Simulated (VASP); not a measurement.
# Sn: single point with PBE

Crystal: Sn.

```
Sn
1.0
     0.00000    3.26050    3.26050
     3.26050    0.00000    3.26050
     3.26050    3.26050    0.00000
Sn
2
Direct
  0.00000 0.00000 0.00000
  0.25000 0.25000 0.25000
```

This cell differs from its parent crystal: volume scaled by 0.9405.

| Quantity | Value |
| --- | --- |
| Program | VASP 6.6.1 |
| Task | single point |
| Functional | PBE |
| Potentials or basis | VASP PAW PBE potentials, release 64 (Sn_d) |
| Cutoff | 520 eV |
| k mesh | 9 × 9 × 9 |
| Occupations | fermi-dirac, width 0.05 eV |
| Spin | no spin polarisation |
| Dipole correction | no |
| Further INCAR settings | ALGO = Normal; EDIFF = 1e-06; NBANDS = 21 |

| Property | Result |
| --- | --- |
| Pressure | 2.5 GPa |
| Band gap on the k mesh | zero (band 14 reaches 5.58 eV, above the bottom of band 15 at 5.47 eV) |

Levels at points of the mesh, in eV from the Fermi level:
```tsv
k point	band 10	band 11	band 12	band 13	band 14	band 15	band 16	band 17	band 18	band 19
(0.00, 0.00, 0.00)	-21.27	-10.48	-0.71	0.11	0.11	0.11	2.19	2.19	2.19	5.04
```

It took 28 s on 1 thread of Intel(R) Xeon(R) 6975P-C (Granite Rapids), with other jobs on the host, peak memory 0.22 GiB.

Caveat: spin-orbit coupling is left out, which moves the levels of the heavy elements.
